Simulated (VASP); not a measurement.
Crystal: PN.

```
CELL_PARAMETERS angstrom
3.15306 0.00000 0.00000
0.00000 3.15306 0.00000
0.00000 0.00000 3.15306
ATOMIC_POSITIONS crystal
P 0.50000 0.50000 0.50000
N 0.00000 0.00000 0.00000
```

The cell was generated, and may not be a known phase.

* Program: VASP 6.6.1
* Task: relaxation of cell and atoms
* Functional: PBE
* Dispersion: D3(BJ)
* Potentials or basis: VASP PAW PBE potentials, release 64 (P, N)
* Cutoff: 600 eV
* k mesh: 6 × 6 × 6
* Occupations: gaussian, width 0.1 eV
* Spin: collinear spin, ferromagnetic start
* Starting moments: [0.0, 1.0] μB

At the start: pressure -24.9 GPa; volume 15.67 Å³/atom.

**Question.** Where does the relaxation end?

**Answer.** Over 14 steps the energy falls by 865.9 meV/atom and the volume is 9.23 Å³/atom (-41.1 %); space group Pm-3m (No. 221, to 0.1 Å) before and after; moment 0.00 μB per cell.

The path:
| step | energy change (eV) | largest force (eV/Å) | pressure (GPa) | volume (Å³) |
| --- | --- | --- | --- | --- |
| 1 | 0.0000 | 0.0000 | -24.92 | 31.35 |
| 2 | -1.5511 | 0.0000 | -17.20 | 21.54 |
| 3 | -1.7119 | 0.0000 | -6.22 | 19.32 |
| 4 | -1.7317 | 0.0000 | 1.01 | 18.31 |
| 5 | -1.7316 | 0.0000 | -1.10 | 18.52 |
| 6 | -1.7316 | 0.0000 | -1.06 | 18.52 |
| 7 | -1.7317 | 0.0000 | -0.93 | 18.50 |
| 8 | -1.7317 | 0.0000 | -0.92 | 18.50 |
| 9 | -1.7317 | 0.0000 | -0.92 | 18.50 |
| 10 | -1.7317 | 0.0000 | -0.90 | 18.50 |
| 11 | -1.7317 | 0.0000 | -0.88 | 18.50 |
| 12 | -1.7317 | 0.0000 | -0.83 | 18.49 |
| 13 | -1.7318 | 0.0000 | -0.72 | 18.48 |
| 14 | -1.7319 | 0.0000 | -0.50 | 18.46 |

Final structure:
```cif
data_structure
_symmetry_space_group_name_H-M 'P 1'
_symmetry_Int_Tables_number 1
_cell_length_a 2.6428
_cell_length_b 2.6428
_cell_length_c 2.6428
_cell_angle_alpha 90.000
_cell_angle_beta 90.000
_cell_angle_gamma 90.000
_cell_volume 18.46
loop_
_atom_site_label
_atom_site_type_symbol
_atom_site_fract_x
_atom_site_fract_y
_atom_site_fract_z
_atom_site_occupancy
P1 P 0.50000 0.50000 0.50000 1
N1 N 0.00000 0.00000 0.00000 1
```

Caveat: the volume moved by over 15 % at a fixed basis, so the end points are rough.

Timing: the PBE+D3(BJ) cell relaxation behind this (2 atoms in its input) took 2.6 min of wall time on one MPI rank of Intel Xeon (Emerald Rapids). The command was `mpirun -np 1 vasp_std > vasp.out`. The host was shared, so the time is rough.
